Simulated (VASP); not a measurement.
# Ta2H (F-43m) in VASP: relaxation of cell and atoms with PBE

Aim: the relaxation of cell and atoms of Ta2H with PBE.

All numbers are computed with VASP 6.6.1; they aren't measurements. Logs are shortened: lines on timing, memory, paths and dates and some standing lists are left out, and cuts for length are marked.

### 1 The cell of the first run

The structure is cubic, space group F-43m (No. 216). The conventional cell has a = 5.469 Å, b = 5.469 Å, c = 5.469 Å, α = 90.00°, β = 90.00°, γ = 90.00°. Within 3.1 Å of Ta (site symmetry -43m) lie 4 Ta at 2.37 Å and 6 H at 2.73 Å. Within 3.1 Å of Ta (site symmetry -43m) lie 4 Ta at 2.37 Å and 4 H at 2.37 Å. H (site symmetry -43m) has 10 Ta at 2.37 to 2.73 Å within 3.1 Å.

The cell was generated, and may not be a known phase.

### 2 Relaxation of cell and atoms, PBE

The input, INCAR:

```
ALGO = Normal
EDIFF = 1E-7
EDIFFG = -0.04
ENCUT = 500
GGA = PE
GGA_COMPAT = F
IBRION = 2
ISIF = 3
ISMEAR = 0
LASPH = T
LCHARG = F
LREAL = F
LWAVE = F
NELM = 120
NELMIN = 4
NSW = 90
PREC = Accurate
SIGMA = 0.1
```

The input, KPOINTS:

```
k-points
0
Gamma
  6 6 6
```

The input, POSCAR:

```
Ta2H
1.0
    0.0000000000      2.7345034600      2.7345034600
    2.7345034600      0.0000000000      2.7345034600
    2.7345034600      2.7345034600      0.0000000000
Ta H
2 1
Direct
    0.7500000000      0.7500000000      0.7500000000
    0.0000000000      0.0000000000      0.0000000000
    0.2500000000      0.2500000000      0.2500000000
```

Potentials or basis: VASP PAW PBE potentials, release 64 (Ta_pv, H).

Started as:

```bash
cat potpaw_PBE.64/Ta_pv/POTCAR potpaw_PBE.64/H/POTCAR > POTCAR
mpirun -np 1 vasp_std > vasp.out
```

OUTCAR:

```text
EDIFF = 1E-7
   EDIFFG = -0.04
   ENCUT = 500
   GGA = PE
   IBRION = 2
   ISIF = 3
   ISMEAR = 0
   LASPH = T
   LREAL = F
   NELM = 120
   NELMIN = 4
   NSW = 90
   PREC = Accurate

 ion  position               nearest neighbor table
   1  0.750  0.750  0.750-   2 2.37   2 2.37   2 2.37   2 2.37
   2  0.000  0.000  0.000-   1 2.37   1 2.37   1 2.37   1 2.37
   3  0.250  0.250  0.250-

  LATTYP: Found a face centered cubic cell.
 ALAT       =     5.4690069200

  Lattice vectors:

 A1 = (   0.0000000000,   2.7345034600,   2.7345034600)
 A2 = (   2.7345034600,   0.0000000000,   2.7345034600)
 A3 = (   2.7345034600,   2.7345034600,   0.0000000000)

Analysis of symmetry for initial positions (statically):
=====================================================================
 Subroutine PRICEL returns:
 Original cell was already a primitive cell.

 Routine SETGRP: Setting up the symmetry group for a
 face centered cubic supercell.

 Subroutine GETGRP returns: Found 24 space group operations
 (whereof 24 operations were pure point group operations)
 out of a pool of 48 trial point group operations.

The static configuration has the point symmetry T_d .

Analysis of symmetry for dynamics (positions and initial velocities):
=====================================================================
 Subroutine PRICEL returns:
 Original cell was already a primitive cell.

 Routine SETGRP: Setting up the symmetry group for a
 face centered cubic supercell.

 Subroutine GETGRP returns: Found 24 space group operations
 (whereof 24 operations were pure point group operations)
 out of a pool of 48 trial point group operations.

The dynamic configuration has the point symmetry T_d .

 Subroutine INISYM returns: Found 24 space group operations
 (whereof 24 operations are pure point group operations),
 and found     1 'primitive' translations

----------------------------------------------------------------------------------------

                                     Primitive cell

  volume of cell :      40.8945

  direct lattice vectors                    reciprocal lattice vectors
     0.000000000  2.734503460  2.734503460    -0.182848553  0.182848553  0.182848553
     2.734503460  0.000000000  2.734503460     0.182848553 -0.182848553  0.182848553
     2.734503460  2.734503460  0.000000000     0.182848553  0.182848553 -0.182848553

  length of vectors
     3.867171879  3.867171879  3.867171879     0.316702983  0.316702983  0.316702983

  position of ions in fractional coordinates (direct lattice)
     0.750000000  0.750000000  0.750000000
     0.000000000  0.000000000  0.000000000
     0.250000000  0.250000000  0.250000000

  ion indices of the primitive-cell ions
   primitive index   ion index
                 1           1
                 2           2
                 3           3

----------------------------------------------------------------------------------------

 KPOINTS: k-points

Automatic generation of k-mesh.
 Grid dimensions read from file:
 generate k-points for:    6    6    6

 Generating k-lattice:

  Cartesian coordinates                     Fractional coordinates (reciprocal lattice)
    -0.030474759  0.030474759  0.030474759     0.166666667  0.000000000  0.000000000
     0.030474759 -0.030474759  0.030474759     0.000000000  0.166666667  0.000000000
     0.030474759  0.030474759 -0.030474759     0.000000000  0.000000000  0.166666667

  Length of vectors
     0.052783831  0.052783831  0.052783831

  Shift w.r.t. Gamma in fractional coordinates (k-lattice)
     0.000000000  0.000000000  0.000000000

 Subroutine IBZKPT returns following result:
 ===========================================

 Found     16 irreducible k-points:

 Following reciprocal coordinates:
            Coordinates               Weight
  0.000000  0.000000  0.000000      1.000000
  0.166667  0.000000  0.000000      8.000000
  0.333333  0.000000  0.000000      8.000000
  0.500000  0.000000  0.000000      4.000000
  0.166667  0.166667  0.000000      6.000000
  0.333333  0.166667  0.000000     24.000000
[... 8 lines left out ...]
 -0.333333  0.333333  0.166667     24.000000
 -0.333333  0.500000  0.166667     12.000000
   k-points           NKPTS =     16   k-points in BZ     NKDIM =     16   number of bands    NBANDS=     15
   number of dos      NEDOS =    301   number of ions     NIONS =      3
   total plane-waves  NPLWV =  21952
   dimension x,y,z NGX =    28 NGY =   28 NGZ =   28
   dimension x,y,z NGXF=    56 NGYF=   56 NGZF=   56
   ions per type =               2   1
   NGX,Y,Z   is equivalent  to a cutoff of  12.04, 12.04, 12.04 a.u.
   NGXF,Y,Z  is equivalent  to a cutoff of  24.07, 24.07, 24.07 a.u.
 SYSTEM =  unknown system
   PREC   = accura    normal or accurate (medium, high low for compatibility)
   ISTART =      0    job   : 0-new  1-cont  2-samecut
   ICHARG =      2    charge: 1-file 2-atom 10-const
   ISPIN  =      1    spin polarized calculation?
   LNONCOLLINEAR =      F non collinear calculations
   LSORBIT =      F    spin-orbit coupling
   LASPH  =      T    aspherical Exc in radial PAW
   ENCUT  =  500.0 eV  36.75 Ry    6.06 a.u.   7.05  7.05  7.05*2*pi/ulx,y,z
   NELM   =    120;   NELMIN=  4; NELMDL= -5     # of ELM steps
   EDIFF  = 0.1E-06   stopping-criterion for ELM
   LREAL  =      F    real-space projection
   EDIFFG = -.4E-01   stopping-criterion for IOM
   NSW    =     90    number of steps for IOM
   IBRION =      2    ionic relax: 0-MD 1-quasi-New 2-CG
   NFREE  =      1    steps in history (QN), initial steepest desc. (CG)
   ISIF   =      3    stress and relaxation
   ISYM   =      2    0-nonsym 1-usesym 2-fastsym
   POTIM  = 0.5000    time-step for ionic-motion
   TEBEG  =    0.0;   TEEND  =   0.0 temperature during run
   PSTRESS=    0.0 pullay stress
   NELECT =      23.0000    total number of electrons
   NUPDOWN=      -1.0000    fix difference up-down
   EMIN   =  10.00;   EMAX   =-10.00  energy-range for DOS
   EFERMI =   0.00;   METHOD = LEGACY
   ISMEAR =     0;   SIGMA  =   0.10  broadening in eV -4-tet -1-fermi 0-gaus
   EFERMI_NEDOS =   21; number of points for ismear=-14 and -15
   IALGO  =     38    algorithm
   IMIX   =      4    mixing-type and parameters
     AMIX     =   0.40;   BMIX     =  1.00
     AMIX_MAG =   1.60;   BMIX_MAG =  1.00
  volume/ion in A,a.u.               =      13.63        91.99
  Fermi-wavevector in a.u.,A,eV,Ry     =   1.351333  2.553649 24.845601  1.826100
  Thomas-Fermi vector in A             =   2.478763
   LORBIT       =      0    0 simple, 1 ext, 2 COOP (PROOUT), +10 PAW based schemes
   GGA     = PE    functional components
   LHFCALC =     F    Hartree Fock is set to
   AEXX    =    0.0000 exact exchange contribution
   IVDW    =     0    specifies the selected vdW correction
   LEPSILON=     F    determine dielectric tensor
   LRPA    =     F    only Hartree local field effects (RPA)
 conjugate gradient relaxation of ions
 non-spin polarized calculation
 Gauss-broadening in eV      SIGMA  =   0.10
  energy-cutoff  :      500.00
  volume of cell :       40.89
 maximum number of plane-waves:      1056
   NGX = 15   NGY = 15   NGZ = 15

--------------------------------------- Ionic step        1  -------------------------------------------

 number of electron      22.9999997 magnetization

 Free energy of the ion-electron system (eV)
  ---------------------------------------------------
  ext. energy  EPLUGINS =         0.00000000
  ---------------------------------------------------
  free energy    TOTEN  =       -19.12734149 eV

  energy without entropy =      -19.11079932  energy(sigma->0) =      -19.11907040

 E-fermi :   4.8119     XC(G=0): -11.9183

 val. band max:        4.7265641130   @ k =   0.1667   0.0000   0.0000
 cond. band min:       4.8169882077   @ k =  -0.3333   0.5000   0.1667
 fundamental gap:      0.0904240947
 Fermi energy:         4.8119430355

 k-point     1 :       0.0000    0.0000    0.0000
  band No.  band energies     occupation
      1     -29.6733      2.00000
      2     -29.6733      2.00000
      3     -29.6733      2.00000
      4     -27.8442      2.00000
      5     -27.8442      2.00000
      6     -27.8442      2.00000
      7      -3.6996      2.00000
      8       2.5833      2.00000
      9       2.5833      2.00000
     10       4.1755      2.00000
     11       4.1755      2.00000
     12       4.1755      2.00000
     13       7.1679      0.00000
     14       7.1679      0.00000
     15       7.1679      0.00000
[... 622 lines left out ...]
 POSITION                                       TOTAL-FORCE (eV/Angst)
 -----------------------------------------------------------------------------------
      4.92517      4.92517      4.92517        -0.000000     -0.000000     -0.000000
      3.28345      3.28345      0.00000        -0.000000     -0.000000     -0.000000
      1.64172      1.64172      1.64172         0.000000      0.000000      0.000000
 -----------------------------------------------------------------------------------
    total drift:                               -0.000000     -0.000000     -0.000000

  FREE ENERGIE OF THE ION-ELECTRON SYSTEM (eV)
  ---------------------------------------------------
  free  energy   TOTEN  =       -20.1970674006 eV

  energy  without entropy=      -20.1601639453  energy(sigma->0) =      -20.17861567

--------------------------------------- Ionic step        3  -------------------------------------------

 number of electron      22.9999988 magnetization

 Free energy of the ion-electron system (eV)
  ---------------------------------------------------
  ext. energy  EPLUGINS =         0.00000000
  ---------------------------------------------------
  free energy    TOTEN  =       -20.93391247 eV

  energy without entropy =      -20.91209632  energy(sigma->0) =      -20.92300439

 E-fermi :   2.5384     XC(G=0): -10.4302

 val. band max:        2.4621290045   @ k =   0.1667   0.0000   0.0000
 cond. band min:       2.5647847321   @ k =  -0.3333   0.3333   0.1667
 fundamental gap:      0.1026557276
 Fermi energy:         2.5383950964

 k-point     1 :       0.0000    0.0000    0.0000
  band No.  band energies     occupation
      1     -31.6655      2.00000
      2     -31.6655      2.00000
      3     -31.6655      2.00000
      4     -30.8407      2.00000
      5     -30.8407      2.00000
      6     -30.8407      2.00000
      7      -4.4073      2.00000
      8       1.4157      2.00000
      9       1.4157      2.00000
     10       2.0689      2.00000
     11       2.0689      2.00000
     12       2.0689      2.00000
     13       4.2130      0.00000
     14       4.2982      0.00000
     15       4.2982      0.00000
[... 290 lines left out ...]
 POSITION                                       TOTAL-FORCE (eV/Angst)
 -----------------------------------------------------------------------------------
      4.55952      4.55952      4.55952         0.000000      0.000000      0.000000
      0.00000      0.00000      0.00000        -0.000000     -0.000000     -0.000000
      1.51984      1.51984      1.51984         0.000000      0.000000      0.000000
 -----------------------------------------------------------------------------------
    total drift:                               -0.000000     -0.000000     -0.000000

  FREE ENERGIE OF THE ION-ELECTRON SYSTEM (eV)
  ---------------------------------------------------
  free  energy   TOTEN  =       -20.9339124701 eV

  energy  without entropy=      -20.9120963173  energy(sigma->0) =      -20.92300439

 reached required accuracy - stopping structural energy minimisation
```

It took 42 s on 1 thread of Intel Xeon 8481C, shared host; peak memory 0.16 GiB.

What came out:

| Item | Value |
| --- | --- |
| Free energy | -20.9339 eV |
| Relaxed volume | 18.72 Å³/atom |
| Relaxed cell | a = 4.299 Å, b = 4.299 Å, c = 4.299 Å, α = 60.00°, β = 60.00°, γ = 60.00° |
| Space group after relaxing (to 0.1 Å) | F-43m (No. 216) |
| Energy gained by relaxing | 602.2 meV/atom |
| Ionic steps | 3 |
| Pressure after relaxing | -0.3 GPa |
| Band gap on the k mesh | zero (an odd number of electrons rules out a gap without spin polarisation) |

The path:
```csv
step,energy change (eV),largest force (eV/Å),pressure (GPa),volume (Å³)
1,0.0000,0.0000,48.91,40.89
2,-1.0697,0.0000,-13.12,70.80
3,-1.8066,0.0000,-0.29,56.17
```

Final structure:
```yaml
crystal:
  lattice:
    - [0.00000, 3.03968, 3.03968]
    - [3.03968, 0.00000, 3.03968]
    - [3.03968, 3.03968, 0.00000]
  atoms:
    - { symbol: Ta, position: [0.75000, 0.75000, 0.75000] }
    - { symbol: Ta, position: [0.00000, 0.00000, 0.00000] }
    - { symbol: H, position: [0.25000, 0.25000, 0.25000] }
```

Caveat: the volume moved by over 15 % at a fixed basis, so the end points are rough; spin-orbit coupling is left out, which moves the levels of the heavy elements.

The gap in the log of VASP goes by the Fermi energy; the results here count the filled bands.